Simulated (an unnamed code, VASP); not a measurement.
# Na4TiO3: VASP beside the unnamed code

```
Na Ti O
1.0
     6.84063    0.00000    0.00000
    -3.42032    5.92416    0.00000
     0.00000    0.00000    4.75898
Na Ti O
4 1 3
Direct
  0.33333 0.66667 0.50000
  0.66667 0.33333 0.50000
  0.33333 0.66667 0.00000
  0.66667 0.33333 0.00000
  0.00000 0.00000 0.00000
  0.50000 0.00000 0.00000
  0.00000 0.50000 0.00000
  0.50000 0.50000 0.00000
```

Alike in both runs: functional PBE; k mesh 3 × 3 × 3; occupations gaussian, width 0.15 eV; collinear spin.

The unnamed code relaxed the structure, and its values are those at the end. VASP's run is a single point on that final structure, the one shown.

```csv
,VASP,unnamed code
version,VASP 6.6.1,unnamed code
potentials or method,"VASP PAW PBE potentials, release 64 (Na_pv, Ti_sv, O)","scalar-relativistic, plane waves, PAW"
plane-wave cutoff (eV),800,420
valence electrons in the cell,58,66
```

VASP gave:

| Quantity | Value |
| --- | --- |
| gap on the k mesh at the Fermi level (eV) | none |
| pressure (GPa) | 0.5 |
| net moment per atom (μB) | 0.24 |
| size of the moment on the site where the two differ most (μB) | 1.91 |

Question: Which values does the unnamed code return?

Answer: gap on the k mesh at the Fermi level (eV): none; pressure (GPa): 0.2; net moment per atom (μB): 0.24; size of the moment on the site where the two differ most (μB): 2.15.

Site moments also hang on the region over which each program counts them. A gap of «none» marks a metal or a gap that the smearing closes. The functional is the same, so the differences come from potentials, cutoffs and numerics. VASP's potentials hold 58 valence electrons a cell and the unnamed code's 66, so a difference there can come from the potentials and not from the codes.

The k mesh is coarse, so the values compare programs but aren't converged.

How long it took:

- unnamed code: 86 s of wall time on 1 thread of an Intel Xeon at 2.7 GHz, started by `dft run input.yaml --threads 1 --pin off --max-ram 2560MiB --backend cpu --events-out ev --progress --plain --runs-dir out`.

Each time is that of a single run on a host shared with other jobs, which can slow it. The unnamed code's time covers its whole relaxation, of 9 steps. The unnamed code was a development build.
